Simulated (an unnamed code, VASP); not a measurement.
**Two plane-wave programs on K2Hf3**

File INCAR:

```
SYSTEM = K2Hf3
PREC = Accurate
ENCUT = 600
EDIFF = 1E-7
ISMEAR = 0
SIGMA = 0.1
LREAL = .FALSE.
LASPH = .TRUE.
NELM = 80
ALGO = Fast
ISIF = 3
LWAVE = .FALSE.
LCHARG = .FALSE.
GGA = PE
IBRION = 2
NSW = 90
EDIFFG = -0.04
```

KPOINTS

```
regular mesh
0
G
  4 4 2
  0 0 0
```

File POSCAR:

```
K2Hf3
1.0
    3.9520470600      0.0000000000      0.0000000000
    0.0000000000      3.9520470600      0.0000000000
    0.0000000000      0.0000000000      9.2357184500
K Hf
2 3
Direct
    0.0000000000      0.0000000000      0.0000000000
    0.0000000000      0.0000000000      0.5000000000
    0.5000000000      0.5000000000      0.0000000000
    0.0000000000      0.5000000000      0.7179726400
    0.5000000000      0.0000000000      0.2820273600
```

Input for the unnamed code:

```yaml
crystal:
  lattice:
    - [3.95204706, 0.0, 0.0]
    - [0.0, 3.95204706, 0.0]
    - [0.0, 0.0, 9.23571845]
  atoms:
    - { symbol: K, position: [0.0, 0.0, 0.0] }
    - { symbol: K, position: [0.0, 0.0, 0.5] }
    - { symbol: Hf, position: [0.5, 0.5, 0.0] }
    - { symbol: Hf, position: [0.0, 0.5, 0.71797264] }
    - { symbol: Hf, position: [0.5, 0.0, 0.28202736] }
basis:
  ecutwfc: 420
kpoints:
  mp_grid: { grid: [4, 4, 2] }
hamiltonian:
  xc: pbe
scf:
  occupations: { method: gaussian, width: 0.1 }
  lower_state_search: "off"
output:
  forces: true
  stress: true
  eigenvalues: true
relax:
  adjacent_minimum: "off"
  f_tol: 0.04
  max_steps: 70
  cell: { stress_tol: 0.4 }
```

Alike in both runs: task relaxation of cell and atoms; functional PBE; k mesh 4 × 4 × 2; occupations gaussian, width 0.1 eV; no spin polarisation.

|  | VASP | unnamed code |
| --- | --- | --- |
| version | VASP 6.6.1 | unnamed code |
| potentials or method | VASP PAW PBE potentials, release 64 (K_sv, Hf_pv) | scalar-relativistic, plane waves, PAW |
| plane-wave cutoff (eV) | 600 | 420 |
| valence electrons in the cell | 48 | 96 |

```csv
,VASP,unnamed code,unnamed code less VASP
"gap on the k mesh at the Fermi level, each at its own relaxed structure (eV)",none,none,-
relaxed volume (Å³/atom),37.86,37.70,-0.165
relaxed length of the cell vector where the two differ most in proportion (Å),11.545,11.384,-0.1606
```

A gap of «none» marks a metal or a gap that the smearing closes. VASP's potentials hold 48 valence electrons a cell and the unnamed code's 96, so a difference there can come from the potentials and not from the codes.

The k mesh is coarse, so the values compare programs but aren't converged. Neither program's run includes spin-orbit coupling. Noted on VASP's run: the volume moved by over 15 %.

Time and hardware:

- unnamed code: 232 s of wall time on 1 thread of an Intel Xeon at 2.5 GHz (Skylake/Cascade Lake), started by `dft run input.yaml --threads 1 --pin off --max-ram 2560MiB --backend cpu --events-out ev --progress --plain --runs-dir out`.

Each run was timed once on a shared host, so it is rough. The unnamed code's time covers its whole relaxation, of 12 steps. The unnamed code was a development build.
